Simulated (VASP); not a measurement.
A run of VASP 6.6.1 is set up as follows.

Contents of INCAR:

```
SYSTEM = NaBI2
PREC     = Accurate       ! precision mode
ENCUT    = 520            ! plane-wave cutoff, eV
EDIFF    = 1E-6           ! SCF threshold, eV
ISMEAR   = 0              ! smearing method
SIGMA    = 0.02           ! smearing width, eV
LREAL    = .False.        ! projectors in reciprocal space
LASPH    = .True.         ! aspherical terms in the spheres
NELM     = 100            ! most SCF steps
ALGO     = Normal         ! electronic algorithm
ISIF     = 2              ! what is computed and relaxed
LWAVE    = .False.        ! write WAVECAR
LCHARG   = .False.        ! write CHGCAR
GGA      = PE             ! functional
NBANDS   = 20             ! bands
```

The input KPOINTS:

```
Automatic mesh
0
Gamma
  6 6 4
  0 0 0
```

Contents of POSCAR:

```
NaBI2
1.0
    4.3046600340      0.0000000000      0.0000000000
   -2.1523300170      3.7279449442      0.0000000000
    0.0000000000      0.0000000000      7.2666389081
Na B I
1 1 2
Direct
    0.0000000000      0.0000000000      0.0000000000
    0.0000000000      0.0000000000      0.5000000000
    0.3333333333      0.6666666667      0.2788343488
    0.6666666667      0.3333333333      0.7211656512
```

Potentials or basis: VASP PAW PBE potentials, release 64 (Na_pv, B, I).

Launch:

```bash
$ cat potpaw_PBE.64/Na_pv/POTCAR potpaw_PBE.64/B/POTCAR potpaw_PBE.64/I/POTCAR > POTCAR
$ mpirun -np 1 vasp_std > vasp.out
```

Question: Predict the largest force.

Answer: 0.004 eV/Å.

Question: Predict the band gap on the k mesh.

Answer: 1.61 eV (least direct gap 1.89 eV).

Question: Estimate the pressure.

Answer: 0.0 GPa.

Forces on the atoms (eV/Å):
```
Na   0.000  0.000  0.000
B    0.000  0.000  0.000
I    0.000  0.000  0.004
I    0.000  0.000 -0.004
```

Caveat: spin-orbit coupling is left out, which moves the levels of the heavy elements. A k mesh can miss the band edges.

Time and hardware: the PBE single point behind this (4 atoms in its input) took 32 s of wall time on one MPI rank of Intel Xeon (Emerald Rapids). The host was shared with other jobs.
